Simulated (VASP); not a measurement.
A run of VASP 6.6.1:

File POSCAR:

```
GaN
1.0
    3.1386966237      0.0000000000      0.0000000000
   -1.5693483118      2.7181912240      0.0000000000
    0.0000000000      0.0000000000      5.3028575560
Ga N
2 2
Direct
    0.3333333333      0.6666666667      0.0000000000
    0.6666666667      0.3333333333      0.5000000000
    0.3333333333      0.6666666667      0.3750000000
    0.6666666667      0.3333333333      0.8750000000
```

The input INCAR.step1:

```
SYSTEM = GaN
ALGO     = Normal         ! electronic algorithm
EDIFF    = 1E-5           ! SCF threshold, eV
ENCUT    = 660            ! plane-wave cutoff, eV
GGA      = PE             ! functional
GGA_COMPAT= .False.      
ISMEAR   = -1             ! smearing method
LASPH    = .True.         ! aspherical terms in the spheres
LCHARG   = .False.        ! write CHGCAR
LREAL    = .False.        ! projectors in reciprocal space
LWAVE    = .True.         ! write WAVECAR
NBANDS   = 26             ! bands
NELM     = 120            ! most SCF steps
PREC     = Accurate       ! precision mode
SIGMA    = 0.05           ! smearing width, eV
```

INCAR.step2

```
SYSTEM = GaN
ALGO     = Normal         ! electronic algorithm
EDIFF    = 1E-6           ! SCF threshold, eV
ENCUT    = 660            ! plane-wave cutoff, eV
GGA_COMPAT= .False.      
ISIF     = 2              ! what is computed and relaxed
ISMEAR   = -1             ! smearing method
ISTART   = 1            
LASPH    = .True.         ! aspherical terms in the spheres
LCHARG   = .False.        ! write CHGCAR
LMIXTAU  = .True.       
LREAL    = .False.        ! projectors in reciprocal space
LWAVE    = .False.        ! write WAVECAR
METAGGA  = R2SCAN         ! meta-GGA
NBANDS   = 26             ! bands
NELM     = 120            ! most SCF steps
PREC     = Accurate       ! precision mode
SIGMA    = 0.05           ! smearing width, eV
```

File KPOINTS:

```
k-points
0
Gamma
  7 7 4
  0 0 0
```

Potentials or basis: VASP PAW PBE potentials, release 64 (Ga_d, N).

Command:

```sh
$ cat potpaw_PBE.64/Ga_d/POTCAR potpaw_PBE.64/N/POTCAR > POTCAR
$ cp INCAR.step1 INCAR
$ mpirun -np 1 vasp_std > vasp.out
$ cp INCAR.step2 INCAR
$ mpirun -np 1 vasp_std > vasp.out
```

Hardware: 1 thread of Intel Xeon 8481C, on a shared host.

Q: How long does it take, and how much memory?

A: It took 3.2 min on 1 thread of Intel Xeon 8481C, with other jobs on the host, peak memory 0.21 GiB. Counts: k points 24.
